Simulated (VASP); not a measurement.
A run of VASP 6.6.1 is set up as follows.

The input INCAR:

```
SYSTEM = P
ALGO     = Normal         ! electronic algorithm
EDIFF    = 1E-6           ! SCF threshold, eV
ENCUT    = 520            ! plane-wave cutoff, eV
GGA      = PS             ! functional
ISIF     = 2              ! what is computed and relaxed
ISMEAR   = 0              ! smearing method
LASPH    = .True.         ! aspherical terms in the spheres
LCHARG   = .False.        ! write CHGCAR
LREAL    = .False.        ! projectors in reciprocal space
LWAVE    = .False.        ! write WAVECAR
NBANDS   = 18             ! bands
NELM     = 100            ! most SCF steps
PREC     = Accurate       ! precision mode
SIGMA    = 0.05           ! smearing width, eV
```

Contents of KPOINTS:

```
k-points
0
Gamma
  8 1 6
  0 0 0
```

Contents of POSCAR:

```
P
1.0
    3.3828981148      0.0000000000      0.0000000000
    0.0000000000     35.9209894825      0.0000000000
    0.0000000000      0.0000000000      4.4369100789
P
4
Direct
    0.0000000000      0.9696876236      0.5826201292
    0.0000000000      0.0303123764      0.4173798708
    0.5000000000      0.0303123764      0.0826201292
    0.5000000000      0.9696876236      0.9173798708
```

Potentials or basis: VASP PAW PBE potentials, release 64 (P).

The run is started by

```sh
$ cat potpaw_PBE.64/P/POTCAR > POTCAR
$ mpirun -np 1 vasp_std > vasp.out
```

Problem. What does it give for the largest force?

Solution. 0.519 eV/Å.

Problem. Estimate the band gap on the k mesh.

Solution. 0.60 eV.

Forces on the atoms (eV/Å):
```
P    0.000  0.517  0.041
P    0.000 -0.517 -0.041
P    0.000 -0.517  0.041
P    0.000  0.517 -0.041
```

Caveat: the cell differs from its parent crystal (strain +0.0300 x Voigt [1, 1, 0, 0, 0, 0]); there is no dipole correction, which matters where the two faces differ; the PAW data sets were made with another functional, which shifts forces and pressure a little.

The PBEsol single point behind this (4 atoms in its input) took 7.2 min on one MPI rank of AMD EPYC 7R43 (Zen 3). The host was shared with other jobs, which can slow a run.
